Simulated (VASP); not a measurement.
# Ga (Fm-3m) in VASP: a series of runs, part 2 of 2

VASP 6.6.1. Earlier steps stand in the parts before.

## (3) Single point, PBEsol

This run uses another cell than the first one, of 17.80 Å³/atom, 1.082 times its volume.

INCAR

```
SYSTEM = Ga
PREC     = Accurate       ! precision mode
ENCUT    = 520            ! plane-wave cutoff, eV
EDIFF    = 1E-7           ! SCF threshold, eV
ISMEAR   = 0              ! smearing method
SIGMA    = 0.1            ! smearing width, eV
LREAL    = .FALSE.        ! projectors in reciprocal space
LASPH    = .TRUE.         ! aspherical terms in the spheres
NELM     = 100            ! most SCF steps
ALGO     = Fast           ! electronic algorithm
ISIF     = 2              ! what is computed and relaxed
LWAVE    = .FALSE.        ! write WAVECAR
LCHARG   = .TRUE.         ! write CHGCAR
GGA      = PS             ! functional
LELF     = .TRUE.         ! ELF
LVHAR    = .TRUE.       
NBANDS   = 12             ! bands
```

KPOINTS

```
regular mesh
0
G
  18 18 18
  0 0 0
```

POSCAR

```
Ga
1.0
    0.0000000000      2.0722494417      2.0722494417
    2.0722494417      0.0000000000      2.0722494417
    2.0722494417      2.0722494417      0.0000000000
Ga
1
Direct
    0.0000000000      0.0000000000      0.0000000000
```

Potentials or basis: VASP PAW PBE potentials, release 64 (Ga_d).

Started as:

```console
cat potpaw_PBE.64/Ga_d/POTCAR > POTCAR
mpirun -np 1 vasp_std > vasp.out
```

OUTCAR:

```text
SYSTEM = Ga
   PREC = Accurate
   ENCUT = 520
   EDIFF = 1E-7
   ISMEAR = 0
   LREAL = .FALSE.
   LASPH = .TRUE.
   NELM = 100
   ISIF = 2
   GGA = PS

 ion  position               nearest neighbor table
   1  0.000  0.000  0.000-

  LATTYP: Found a face centered cubic cell.
 ALAT       =     4.1444988834

  Lattice vectors:

 A1 = (   0.0000000000,   2.0722494417,   2.0722494417)
 A2 = (   2.0722494417,   0.0000000000,   2.0722494417)
 A3 = (   2.0722494417,   2.0722494417,   0.0000000000)

Analysis of symmetry for initial positions (statically):
=====================================================================
 Subroutine PRICEL returns:
 Original cell was already a primitive cell.

 Routine SETGRP: Setting up the symmetry group for a
 face centered cubic supercell.

 Subroutine GETGRP returns: Found 48 space group operations
 (whereof 48 operations were pure point group operations)
 out of a pool of 48 trial point group operations.

The static configuration has the point symmetry O_h .

Analysis of symmetry for dynamics (positions and initial velocities):
[... 171 lines left out ...]
      4      -8.7870      2.00000
      5      -8.7870      2.00000
      6      -5.5511      2.00000
      7      18.8198      0.00000
      8      18.8198      0.00000
      9      18.8198      0.00000
     10      22.1316      0.00000
     11      22.5681      0.00000
     12      22.5681      0.00000
[... 331 lines left out ...]
 k-point    24 :      -0.2222    0.0556    0.0000
  band No.  band energies     occupation
      1      -8.9623      2.00000
      2      -8.8936      2.00000
      3      -8.8890      2.00000
      4      -8.7820      2.00000
      5      -8.7498      2.00000
      6      -3.9002      2.00000
      7      10.1594      0.00000
      8      15.5337      0.00000
      9      17.9704      0.00000
     10      21.0806      0.00000
     11      22.6864      0.00000
     12      23.0371      0.00000

 [... further k-points ...]

------------------------ aborting loop because EDIFF is reached ----------------------------------------

  FORCE on cell =-STRESS in cart. coord.  units (eV):
  Direction    XX          YY          ZZ          XY          YZ          ZX
  --------------------------------------------------------------------------------------
  -------------------------------------------------------------------------------------
  Total       -0.0047217     -0.0047217     -0.0047217      0.0000000      0.0000000      0.0000000
  in kB       -0.4250644     -0.4250644     -0.4250644      0.0000000      0.0000000      0.0000000
  external PRESSURE =      -0.4250644 kB  Pullay stress =       0.0000000 kB

 VOLUME and BASIS-vectors are now :
 -----------------------------------------------------------------------------
  energy-cutoff  :      520.00
  volume of cell :       17.80
      direct lattice vectors                 reciprocal lattice vectors
     0.000000000  2.072249442  2.072249442    -0.241283694  0.241283694  0.241283694
     2.072249442  0.000000000  2.072249442     0.241283694 -0.241283694  0.241283694
     2.072249442  2.072249442  0.000000000     0.241283694  0.241283694 -0.241283694

 POSITION                                       TOTAL-FORCE (eV/Angst)
 -----------------------------------------------------------------------------------
      0.00000      0.00000      0.00000         0.000000      0.000000      0.000000
 -----------------------------------------------------------------------------------
    total drift:                               -0.000000      0.000000      0.000000

  FREE ENERGIE OF THE ION-ELECTRON SYSTEM (eV)
  ---------------------------------------------------
  free  energy   TOTEN  =        -3.3342172537 eV

  energy  without entropy=       -3.3323467734  energy(sigma->0) =       -3.33328201
```

OSZICAR:

```text
N       E                     dE             d eps       ncg     rms          rms(c)
DAV:   1     0.430419882639E+02    0.43042E+02   -0.66248E+03  5072   0.192E+03
DAV:   2    -0.126452664693E+01   -0.44307E+02   -0.42522E+02  4960   0.263E+02
DAV:   3    -0.336240783796E+01   -0.20979E+01   -0.20928E+01  5364   0.454E+01
DAV:   4    -0.337933459719E+01   -0.16927E-01   -0.16925E-01  5528   0.431E+00
DAV:   5    -0.337951571193E+01   -0.18111E-03   -0.18111E-03  5512   0.433E-01    0.974E-01
RMM:   6    -0.334227946362E+01    0.37236E-01   -0.44310E-02  6429   0.302E+00    0.457E-01
RMM:   7    -0.333511954349E+01    0.71599E-02   -0.12720E-02  6885   0.118E+00    0.134E-01
RMM:   8    -0.333421191417E+01    0.90763E-03   -0.13672E-03  7004   0.364E-01    0.110E-02
RMM:   9    -0.333421320841E+01   -0.12942E-05   -0.16482E-04  7204   0.173E-01    0.726E-03
RMM:  10    -0.333421707689E+01   -0.38685E-05   -0.31136E-05  8012   0.661E-02    0.507E-04
RMM:  11    -0.333421723367E+01   -0.15678E-06   -0.30475E-06  6772   0.181E-02    0.391E-04
RMM:  12    -0.333421725368E+01   -0.20008E-07   -0.68394E-07  5021   0.869E-03
   1 F= -.33342173E+01 E0= -.33332820E+01  d E =-.187048E-02
```

stdout:

```text
POSCAR found type information on POSCAR Ga
 POSCAR found :  1 types and       1 ions
 scaLAPACK will be used
 -----------------------------------------------------------------------------
|                                                                             |
|                                                                             |
|     You enforced a specific xc type in the INCAR file but a different       |
|     I HOPE YOU KNOW WHAT YOU ARE DOING!                                     |
|                                                                             |
 -----------------------------------------------------------------------------

 LDA part: xc-table for (Slater+PW92), standard interpolation
 POSCAR, INCAR and KPOINTS ok, starting setup
 FFT: planning ... GRIDC
 FFT: planning ... GRID_SOFT
 FFT: planning ... GRID
 WAVECAR not read
 entering main loop
```

Run time: 16 s. Hardware: 1 thread of Intel Xeon 6975P-C (Granite Rapids), shared host; peak memory 0.16 GiB.

Results:

| Item | Value |
| --- | --- |
| Free energy | -3.3342 eV |
| Pressure | 0.0 GPa |

Caveat: the PAW data sets were made with another functional, which shifts forces and pressure a little.

## (4) Single point, PBEsol

This run uses another cell than the first one, of 17.80 Å³/atom, 1.082 times its volume.

INCAR

```
PREC = Accurate
ENCUT = 520
EDIFF = 1E-6
ISMEAR = 0
SIGMA = 0.1
LREAL = F
LASPH = T
NELM = 100
ALGO = Normal
ISIF = 2
LWAVE = F
LCHARG = T
GGA = PS
LELF = T
LVHAR = T
NBANDS = 12
```

KPOINTS

```
Automatic mesh
0
Gamma
  18 18 18
```

POSCAR is that of step 3.

Potentials or basis: VASP PAW PBE potentials, release 64 (Ga_d).

Started as:

```console
cat potpaw_PBE.64/Ga_d/POTCAR > POTCAR
mpirun -np 1 vasp_std > vasp.out
```

OUTCAR:

```text
PREC = Accurate
   ENCUT = 520
   EDIFF = 1E-6
   ISMEAR = 0
   LREAL = F
   LASPH = T
   NELM = 100
   ISIF = 2
   GGA = PS

 ion  position               nearest neighbor table
   1  0.000  0.000  0.000-

  LATTYP: Found a face centered cubic cell.
 ALAT       =     4.1444988834

  Lattice vectors:

 A1 = (   0.0000000000,   2.0722494417,   2.0722494417)
 A2 = (   2.0722494417,   0.0000000000,   2.0722494417)
 A3 = (   2.0722494417,   2.0722494417,   0.0000000000)

Analysis of symmetry for initial positions (statically):
[... 529 lines left out ...]
      4      -8.7822      2.00000
      5      -8.7500      2.00000
      6      -3.9003      2.00000
      7      10.1594      0.00000
      8      15.5336      0.00000
      9      17.9703      0.00000
     10      21.0806      0.00000
     11      22.6864      0.00000
     12      23.0370      0.00000

 [... further k-points ...]
[... 5 lines left out ...]
  --------------------------------------------------------------------------------------
  -------------------------------------------------------------------------------------
  Total       -0.0012257     -0.0012257     -0.0012257      0.0000000      0.0000000      0.0000000
  in kB       -0.1103415     -0.1103415     -0.1103415      0.0000000      0.0000000      0.0000000
  external PRESSURE =      -0.1103415 kB  Pullay stress =       0.0000000 kB

 VOLUME and BASIS-vectors are now :
 -----------------------------------------------------------------------------
  energy-cutoff  :      520.00
  volume of cell :       17.80
      direct lattice vectors                 reciprocal lattice vectors
     0.000000000  2.072249442  2.072249442    -0.241283694  0.241283694  0.241283694
     2.072249442  0.000000000  2.072249442     0.241283694 -0.241283694  0.241283694
     2.072249442  2.072249442  0.000000000     0.241283694  0.241283694 -0.241283694

 POSITION                                       TOTAL-FORCE (eV/Angst)
 -----------------------------------------------------------------------------------
      0.00000      0.00000      0.00000         0.000000      0.000000      0.000000
 -----------------------------------------------------------------------------------
    total drift:                                0.000000      0.000000     -0.000000

  FREE ENERGIE OF THE ION-ELECTRON SYSTEM (eV)
  ---------------------------------------------------
  free  energy   TOTEN  =        -3.3342173289 eV

  energy  without entropy=       -3.3323468335  energy(sigma->0) =       -3.33328208
```

OSZICAR:

```text
N       E                     dE             d eps       ncg     rms          rms(c)
DAV:   1     0.430419882639E+02    0.43042E+02   -0.66248E+03  5072   0.192E+03
DAV:   2    -0.126452664693E+01   -0.44307E+02   -0.42522E+02  4960   0.263E+02
DAV:   3    -0.336240783796E+01   -0.20979E+01   -0.20928E+01  5364   0.454E+01
DAV:   4    -0.337933459719E+01   -0.16927E-01   -0.16925E-01  5528   0.431E+00
DAV:   5    -0.337951571193E+01   -0.18111E-03   -0.18111E-03  5512   0.433E-01    0.974E-01
DAV:   6    -0.334262885814E+01    0.36887E-01   -0.61185E-02  5828   0.520E+00    0.451E-01
DAV:   7    -0.333522186980E+01    0.74070E-02   -0.87786E-03  6140   0.165E+00    0.135E-01
DAV:   8    -0.333421532922E+01    0.10065E-02   -0.78812E-04  6028   0.499E-01    0.678E-03
DAV:   9    -0.333421667603E+01   -0.13468E-05   -0.62308E-06  6060   0.426E-02    0.337E-03
DAV:  10    -0.333421732894E+01   -0.65291E-06   -0.25210E-07  3756   0.800E-03
   1 F= -.33342173E+01 E0= -.33332821E+01  d E =-.187050E-02
```

Wall time 12 s (1 thread of Intel Xeon 6975P-C (Granite Rapids), shared host); peak memory 0.16 GiB.

Results:

```yaml
Free_energy: -3.3342 eV
Pressure: 0.0 GPa
```

Caveat: the PAW data sets were made with another functional, which shifts forces and pressure a little.
